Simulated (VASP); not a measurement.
Write the native input for VASP 6.6.1 that does the following.

| Property | Result |
| --- | --- |
| Task | single point |
| Functional | PBE |
| Potentials or basis | VASP PAW PBE potentials, release 64 (W_sv, C, H) |
| Cutoff | 520 eV |
| k mesh | 2 × 2 × 1 |
| Occupations | fermi-dirac, width 0.05 eV |
| Spin | no spin polarisation |
| Dipole correction | no |
| Further INCAR settings | LREAL = Auto; ALGO = Normal; EDIFF = 1e-06; NBANDS = 86 |

The structure of HW8C8 lies in POSCAR:

```
HW8C8
1.0
    5.7958000000      0.0000000000      0.0000000000
    0.0000000000      5.6578000000      0.0000000000
    0.0000000000      0.0000000000     17.1827580000
W C H
8 8 1
Direct
    0.0000000000      0.0000000000      0.0581978749
    0.2549777425     -0.0058680052      0.1981637639
    0.0000000000      0.5000000000      0.0581978749
    0.2604644743      0.4920110290      0.1988155801
    0.5000000000      0.0000000000      0.0581978749
    0.7553400738     -0.0025981830      0.2063638445
    0.5000000000      0.5000000000      0.0581978749
    0.7450395114      0.4816889957      0.2023132724
   -0.0011560095      0.2684965888      0.1561099796
    0.3519100038      0.2833610237      0.2948711726
    0.0063149177      0.7488953303      0.1401404827
    0.0334380068      0.7427268550      0.2595799813
    0.5036060596      0.2547633356      0.1452386165
    0.5273991511      0.1387111598      0.2894762296
    0.5159943407      0.7487716073      0.1504997044
    0.8250802305      0.7258475026      0.2956161054
   -0.2173815522      0.7603485454      0.3572534747
```

One way to write it, as run:

INCAR

```
SYSTEM = HW8C8
PREC = Accurate
ENCUT = 520
EDIFF = 1E-6
ISMEAR = -1
SIGMA = 0.05
LREAL = Auto
LASPH = .TRUE.
NELM = 60
ALGO = Normal
ISIF = 2
LWAVE = .FALSE.
LCHARG = .FALSE.
GGA = PE
NBANDS = 86
```

KPOINTS

```
regular mesh
0
G
  2 2 1
  0 0 0
```

Potentials or basis: VASP PAW PBE potentials, release 64 (W_sv, C, H).

Command:

```console
$ cat potpaw_PBE.64/W_sv/POTCAR potpaw_PBE.64/C/POTCAR potpaw_PBE.64/H/POTCAR > POTCAR
$ mpirun -np 1 vasp_std > vasp.out
```

Results of the run:

| Property | Result |
| --- | --- |
| Largest force | 2.428 eV/Å |
| Band gap on the k mesh | zero (an odd number of electrons rules out a gap without spin polarisation) |

Caveat: the k points lie up to 0.56 Å⁻¹ apart, too coarse for converged energies and pressures of a metal; there is no dipole correction, which matters where the two faces differ; spin-orbit coupling is left out, which moves the levels of the heavy elements; an odd number of electrons without spin polarisation forces a metal; a magnetic or distorted state may lie lower.

Wall time 6.5 min on 1 thread of Intel(R) Xeon(R) Platinum 8488C (Sapphire Rapids), on a shared host, peak memory 0.59 GiB.
